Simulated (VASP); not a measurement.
# Mg4O in VASP: notebook

The runs below take Mg4O through relaxation of the atoms, with PBEsol.

Everything below comes from runs of VASP 6.6.1. Logs are shortened: lines on timing, memory, paths and dates and some standing lists are left out, and cuts for length are marked.

## 1. The cell of the first run

The cell holds a slab with vacuum, 5 atoms: a = 3.188 Å, b = 5.108 Å, c = 19.136 Å, α = 90.00°, β = 90.00°, γ = 90.00°.

## 2. Relaxation of the atoms, PBEsol

The input, INCAR:

```
PREC = Accurate
ENCUT = 520
EDIFF = 1E-7
ISMEAR = 0
SIGMA = 0.1
LREAL = False
LASPH = True
NELM = 60
ALGO = Normal
ISIF = 2
LWAVE = False
LCHARG = False
LDIPOL = True
IDIPOL = 3
DIPOL = 0.5 0.5 0.327
GGA = PS
IBRION = 2
NSW = 36
EDIFFG = -0.025
```

The input, KPOINTS:

```
regular mesh
0
Gamma
  8 5 1
```

The input, POSCAR:

```
Mg4O
1.0
    3.1881999939      0.0000000000      0.0000000000
    0.0000000000      5.1084658709      0.0000000000
    0.0000000000      0.0000000000     19.1358427726
Mg O
4 1
Selective dynamics
Direct
    0.0000000000      0.7500000000      0.2090318178  F F F
    0.5000000000      0.2500000000      0.2571276385  F F F
    0.5000000000      0.7500000000      0.3576109084  F F F
    0.0000000000      0.2500000000      0.3990335238  F F F
    0.1250000000      0.6250000000      0.4136657511  F F T
```

Potentials or basis: VASP PAW PBE potentials, release 64 (Mg, O).

On the command line:

```sh
> cat potpaw_PBE.64/Mg/POTCAR potpaw_PBE.64/O/POTCAR > POTCAR
> mpirun -np 1 vasp_std > vasp.out
```

OUTCAR:

```text
PREC = Accurate
   ENCUT = 520
   EDIFF = 1E-7
   ISMEAR = 0
   LREAL = False
   LASPH = True
   NELM = 60
   ISIF = 2
   GGA = PS
   IBRION = 2
   NSW = 36
   EDIFFG = -0.025

 ion  position               nearest neighbor table
   1  0.000  0.750  0.209-   2 3.15   2 3.15   2 3.15   2 3.15   3 3.26   3 3.26
   2  0.500  0.250  0.257-   1 3.15   1 3.15   1 3.15   1 3.15   4 3.15   4 3.15   3 3.20   3 3.20

   3  0.500  0.750  0.358-   5 1.73   5 2.35   4 3.11   4 3.11   4 3.11   4 3.11   2 3.20   2 3.20
                             1 3.26   1 3.26
   4  0.000  0.250  0.399-   5 1.98   3 3.11   3 3.11   3 3.11   3 3.11   2 3.15   2 3.15
   5  0.125  0.625  0.414-   3 1.73   4 1.98   3 2.35

  LATTYP: Found a simple orthorhombic cell.
 ALAT       =     3.1881999939
 B/A-ratio  =     1.6023040840
 C/A-ratio  =     6.0020835610

  Lattice vectors:

 A1 = (   3.1881999939,   0.0000000000,   0.0000000000)
 A2 = (   0.0000000000,   5.1084658709,   0.0000000000)
 A3 = (   0.0000000000,   0.0000000000,  19.1358427726)

Analysis of symmetry for initial positions (statically):
=====================================================================
 Subroutine PRICEL returns:
 Original cell was already a primitive cell.

 Routine SETGRP: Setting up the symmetry group for a
 simple orthorhombic supercell.

 Subroutine GETGRP returns: Found  1 space group operations
 (whereof  1 operations were pure point group operations)
 out of a pool of  8 trial point group operations.

The static configuration has the point symmetry C_1 .

Analysis of symmetry for dynamics (positions and initial velocities):
=====================================================================
 Subroutine PRICEL returns:
 Original cell was already a primitive cell.

 Routine SETGRP: Setting up the symmetry group for a
 simple orthorhombic supercell.

 Subroutine GETGRP returns: Found  1 space group operations
 (whereof  1 operations were pure point group operations)
 out of a pool of  8 trial point group operations.

The dynamic configuration has the point symmetry C_1 .

Analysis of constrained symmetry for selective dynamics:
=====================================================================
 Subroutine PRICEL returns:
 Original cell was already a primitive cell.

 Routine SETGRP: Setting up the symmetry group for a
 simple orthorhombic supercell.

 Subroutine GETGRP returns: Found  1 space group operations
 (whereof  1 operations were pure point group operations)
 out of a pool of  8 trial point group operations.

The constrained configuration has the point symmetry C_1 .

 Subroutine INISYM returns: Found  1 space group operations
 (whereof  1 operations are pure point group operations),
 and found     1 'primitive' translations

----------------------------------------------------------------------------------------

                                     Primitive cell

  volume of cell :     311.6619

  direct lattice vectors                    reciprocal lattice vectors
     3.188199994  0.000000000  0.000000000     0.313656609  0.000000000  0.000000000
     0.000000000  5.108465871  0.000000000     0.000000000  0.195753486  0.000000000
     0.000000000  0.000000000 19.135842773     0.000000000  0.000000000  0.052257954

  length of vectors
     3.188199994  5.108465871 19.135842773     0.313656609  0.195753486  0.052257954

  position of ions in fractional coordinates (direct lattice)
     0.000000000  0.750000000  0.209031818
     0.500000000  0.250000000  0.257127639
     0.500000000  0.750000000  0.357610908
     0.000000000  0.250000000  0.399033524
     0.125000000  0.625000000  0.413665751

  ion indices of the primitive-cell ions
   primitive index   ion index
                 1           1
                 2           2
                 3           3
                 4           4
                 5           5

----------------------------------------------------------------------------------------

 KPOINTS: regular mesh

Automatic generation of k-mesh.
 Grid dimensions read from file:
 generate k-points for:    8    5    1

 Generating k-lattice:

  Cartesian coordinates                     Fractional coordinates (reciprocal lattice)
     0.039207076  0.000000000  0.000000000     0.125000000  0.000000000  0.000000000
     0.000000000  0.039150697  0.000000000     0.000000000  0.200000000  0.000000000
     0.000000000  0.000000000  0.052257954     0.000000000  0.000000000  1.000000000

  Length of vectors
     0.039207076  0.039150697  0.052257954

  Shift w.r.t. Gamma in fractional coordinates (k-lattice)
     0.000000000  0.000000000  0.000000000

 Subroutine IBZKPT returns following result:
 ===========================================

 Found     21 irreducible k-points:

 Following reciprocal coordinates:
            Coordinates               Weight
  0.000000  0.000000  0.000000      1.000000
  0.125000  0.000000  0.000000      2.000000
  0.250000  0.000000  0.000000      2.000000
  0.375000  0.000000  0.000000      2.000000
  0.500000  0.000000  0.000000      1.000000
  0.000000  0.200000  0.000000      2.000000
[... 13 lines left out ...]
  0.375000 -0.400000  0.000000      2.000000
  0.500000  0.400000  0.000000      2.000000
   k-points           NKPTS =     21   k-points in BZ     NKDIM =     21   number of bands    NBANDS=     11
   number of dos      NEDOS =    301   number of ions     NIONS =      5
   total plane-waves  NPLWV = 138240
   dimension x,y,z NGX =    24 NGY =   40 NGZ =  144
   dimension x,y,z NGXF=    48 NGYF=   80 NGZF=  288
   ions per type =               4   1
   NGX,Y,Z   is equivalent  to a cutoff of  12.51, 13.02, 12.51 a.u.
   NGXF,Y,Z  is equivalent  to a cutoff of  25.03, 26.03, 25.02 a.u.
 SYSTEM =  unknown system
   PREC   = accura    normal or accurate (medium, high low for compatibility)
   ISTART =      0    job   : 0-new  1-cont  2-samecut
   ICHARG =      2    charge: 1-file 2-atom 10-const
   ISPIN  =      1    spin polarized calculation?
   LNONCOLLINEAR =      F non collinear calculations
   LSORBIT =      F    spin-orbit coupling
   LASPH  =      T    aspherical Exc in radial PAW
   ENCUT  =  520.0 eV  38.22 Ry    6.18 a.u.   5.93  9.50 35.58*2*pi/ulx,y,z
   NELM   =     60;   NELMIN=  2; NELMDL= -5     # of ELM steps
   EDIFF  = 0.1E-06   stopping-criterion for ELM
   LREAL  =      F    real-space projection
   EDIFFG = -.3E-01   stopping-criterion for IOM
   NSW    =     36    number of steps for IOM
   IBRION =      2    ionic relax: 0-MD 1-quasi-New 2-CG
   NFREE  =      1    steps in history (QN), initial steepest desc. (CG)
   ISIF   =      2    stress and relaxation
   ISYM   =      2    0-nonsym 1-usesym 2-fastsym
   POTIM  = 0.5000    time-step for ionic-motion
   TEBEG  =    0.0;   TEEND  =   0.0 temperature during run
   PSTRESS=    0.0 pullay stress
   NELECT =      14.0000    total number of electrons
   NUPDOWN=      -1.0000    fix difference up-down
   EMIN   =  10.00;   EMAX   =-10.00  energy-range for DOS
   EFERMI =   0.00;   METHOD = LEGACY
   ISMEAR =     0;   SIGMA  =   0.10  broadening in eV -4-tet -1-fermi 0-gaus
   EFERMI_NEDOS =   21; number of points for ismear=-14 and -15
   IALGO  =     38    algorithm
   IMIX   =      4    mixing-type and parameters
     AMIX     =   0.40;   BMIX     =  1.00
     AMIX_MAG =   1.60;   BMIX_MAG =  1.00
  volume/ion in A,a.u.               =      62.33       420.64
  Fermi-wavevector in a.u.,A,eV,Ry     =   0.581955  1.099736  4.607912  0.338672
  Thomas-Fermi vector in A             =   1.626667
   LORBIT       =      0    0 simple, 1 ext, 2 COOP (PROOUT), +10 PAW based schemes
   GGA     = PS    functional components
   LHFCALC =     F    Hartree Fock is set to
   AEXX    =    0.0000 exact exchange contribution
   IVDW    =     0    specifies the selected vdW correction
   LEPSILON=     F    determine dielectric tensor
   LRPA    =     F    only Hartree local field effects (RPA)
 conjugate gradient relaxation of ions
 non-spin polarized calculation
 Gauss-broadening in eV      SIGMA  =   0.10
  energy-cutoff  :      520.00
  volume of cell :      311.66
 maximum number of plane-waves:      8432
 NGX is ok and might be reduce to    24

--------------------------------------- Ionic step        1  -------------------------------------------

 number of electron      13.9999998 magnetization

 Free energy of the ion-electron system (eV)
  ---------------------------------------------------
  ext. energy  EPLUGINS =         0.00000000
  ---------------------------------------------------
  free energy    TOTEN  =       -13.87950866 eV

  energy without entropy =      -13.85910055  energy(sigma->0) =      -13.86930461

------------------------ aborting loop because EDIFF is reached ----------------------------------------

  FORCE on cell =-STRESS in cart. coord.  units (eV):
  Direction    XX          YY          ZZ          XY          YZ          ZX
  --------------------------------------------------------------------------------------
  -------------------------------------------------------------------------------------
  Total        1.5343613     -2.0148227      1.2186439      1.8512185     -0.6405813     -3.4602578
  in kB        7.8877762    -10.3577107      6.2647500      9.5166615     -3.2930718    -17.7883386
  external PRESSURE =       1.2649385 kB  Pullay stress =       0.0000000 kB
[... 65 lines left out ...]
--------------------------------------- Ionic step        3  -------------------------------------------

 number of electron      13.9999998 magnetization

 dipolmoment           0.000000      0.000000      0.070428 electrons x Angstroem

 Free energy of the ion-electron system (eV)
  ---------------------------------------------------
  ext. energy  EPLUGINS =         0.00000000
  ---------------------------------------------------
  free energy    TOTEN  =       -13.90520067 eV

  energy without entropy =      -13.88480623  energy(sigma->0) =      -13.89500345

 E-fermi :  -1.9535     XC(G=0):  -3.4929

 val. band max:       -1.9729196460   @ k =   0.3750   0.2000   0.0000
 cond. band min:      -1.9118560004   @ k =   0.1250  -0.4000   0.0000
 fundamental gap:      0.0610636456
 Fermi energy:        -1.9534661165

 k-point     1 :       0.0000    0.0000    0.0000
  band No.  band energies     occupation
      1     -19.0489      2.00000
      2      -7.8188      2.00000
      3      -5.5905      2.00000
      4      -5.3073      2.00000
      5      -4.4927      2.00000
      6      -3.7953      2.00000
      7      -2.3333      2.00000
      8      -2.1289      1.98692
      9      -1.4554      0.00000
     10       0.2325      0.00000
     11       0.8979      0.00000
[... 268 lines left out ...]
  band No.  band energies     occupation
      1     -18.8001      2.00000
      2      -5.8673      2.00000
      3      -5.3196      2.00000
      4      -4.5521      2.00000
      5      -3.3652      2.00000
      6      -2.9152      2.00000
      7      -2.4986      2.00000
      8      -1.7595      0.00609
      9      -0.6968      0.00000
     10       0.0497      0.00000
     11       0.6385      0.00000

------------------------ aborting loop because EDIFF is reached ----------------------------------------

 vacuum level on the upper side and lower side of the slab       (xc-potential included)         0.356        -0.473

  FORCE on cell =-STRESS in cart. coord.  units (eV):
  Direction    XX          YY          ZZ          XY          YZ          ZX
  --------------------------------------------------------------------------------------
  -------------------------------------------------------------------------------------
  Total        0.7612121     -2.6247992      0.4418243      1.3457675     -0.3089177     -2.7966764
  in kB        3.9132050    -13.4934505      2.2713109      6.9182617     -1.5880705    -14.3770293
  external PRESSURE =      -2.4363115 kB  Pullay stress =       0.0000000 kB
[... 20 lines left out ...]
  FREE ENERGIE OF THE ION-ELECTRON SYSTEM (eV)
  ---------------------------------------------------
  free  energy   TOTEN  =       -13.9052006746 eV

  energy  without entropy=      -13.8848062287  energy(sigma->0) =      -13.89500345

 reached required accuracy - stopping structural energy minimisation

 vacuum level on the upper side and lower side of the slab         2.410         1.587
```

Run time: 2.7 min. Hardware: 1 thread of AMD EPYC 9R45 (Zen 5), shared host; peak memory 0.39 GiB.

Results:

```yaml
Free_energy: -13.9052 eV
Energy_gained_by_relaxing: 5.1 meV/atom
Ionic_steps: 3
Band_gap_on_the_k_mesh: zero (bands 7 and 8 overlap by 0.56 eV)
```

Step by step:
| step | energy change (eV) | largest force on free atoms (eV/Å) | pressure (GPa) |
| --- | --- | --- | --- |
| 1 | 0.0000 | 0.7511 | 0.13 |
| 2 | -0.0199 | 0.3508 | -0.07 |
| 3 | -0.0257 | 0.0016 | -0.24 |

Final structure:
```xyz
5
Lattice="3.1882 0.0000 0.0000 0.0000 5.1085 0.0000 0.0000 0.0000 19.1358" Properties=species:S:1:pos:R:3 pbc="T T T"
Mg    0.0000    3.8313    4.0000
Mg    1.5941    1.2771    4.9204
Mg    1.5941    3.8313    6.8432
Mg    0.0000    1.2771    7.6358
O     0.3985    3.1928    7.9852
```

Levels at points of the mesh, in eV from the Fermi level:
| k point | band 5 | band 6 | band 7 | band 8 | band 9 | band 10 |
| --- | --- | --- | --- | --- | --- | --- |
| (0.00, 0.00, 0.00) | -2.54 | -1.84 | -0.38 | -0.18 | 0.50 | 2.19 |
| (0.50, 0.00, 0.00) | -1.98 | -1.55 | 0.28 | 1.03 | 2.51 | 2.94 |

Caveat: the PAW data sets were made with another functional, which shifts forces and pressure a little.

## 3. Relaxation of the atoms, PBEsol

The input, INCAR:

```
SYSTEM = Mg4O
ALGO = Normal
DIPOL = 0.5 0.5 0.336
EDIFF = 1E-7
EDIFFG = -0.025
ENCUT = 520
GGA = PS
IBRION = 2
IDIPOL = 3
ISIF = 2
ISMEAR = 0
LASPH = .True.
LCHARG = .False.
LDIPOL = .True.
LREAL = .False.
LWAVE = .False.
NELM = 100
NSW = 36
PREC = Accurate
SIGMA = 0.1
```

The input, KPOINTS:

```
k-points
0
Gamma
  8 5 1
  0 0 0
```

POSCAR, as its differences from that of step 2:

```diff
@@ -13,2 +13,2 @@
     0.0000000000      0.2500000000      0.3990335238  F F F
-    0.1250000000      0.6250000000      0.4136657511  F F T
+    0.1250000000      0.5000000000      0.4554721146  F F T
```

Potentials or basis: VASP PAW PBE potentials, release 64 (Mg, O).

On the command line:

```sh
> cat potpaw_PBE.64/Mg/POTCAR potpaw_PBE.64/O/POTCAR > POTCAR
> mpirun -np 1 vasp_std > vasp.out
```

Wall time 4.4 min (1 thread of Intel Xeon (Emerald Rapids), shared host); peak memory 0.43 GiB.

It converged, with:

```yaml
Free_energy: -11.8178 eV
Energy_gained_by_relaxing: 4.3 meV/atom
Ionic_steps: 3
Band_gap_on_the_k_mesh: zero (bands 7 and 8 overlap by 0.51 eV)
```

The path:
| step | energy change (eV) | largest force on free atoms (eV/Å) | pressure (GPa) |
| --- | --- | --- | --- |
| 1 | 0.0000 | 0.6455 | -0.17 |
| 2 | -0.0155 | 0.3484 | -0.01 |
| 3 | -0.0215 | 0.0013 | 0.17 |

Final structure:
```
Mg O
1.0
     3.18820    0.00000    0.00000
     0.00000    5.10847    0.00000
     0.00000    0.00000   19.13584
Mg O
4 1
Direct
  0.00000 0.75000 0.20903
  0.50000 0.25000 0.25713
  0.50000 0.75000 0.35761
  0.00000 0.25000 0.39903
  0.12500 0.50000 0.45207
```

Levels at points of the mesh, in eV from the Fermi level:
```csv
k point,band 4,band 5,band 6,band 7,band 8,band 9,band 10,band 11
"(0.00, 0.00, 0.00)",-1.85,-1.39,-0.59,-0.18,0.14,0.21,2.08,2.94
"(0.50, 0.00, 0.00)",-1.77,-1.28,-1.07,0.37,0.77,2.50,2.83,3.27
```

Caveat: the PAW data sets were made with another functional, which shifts forces and pressure a little.

The gap in the log of VASP goes by the Fermi energy; the results here count the filled bands.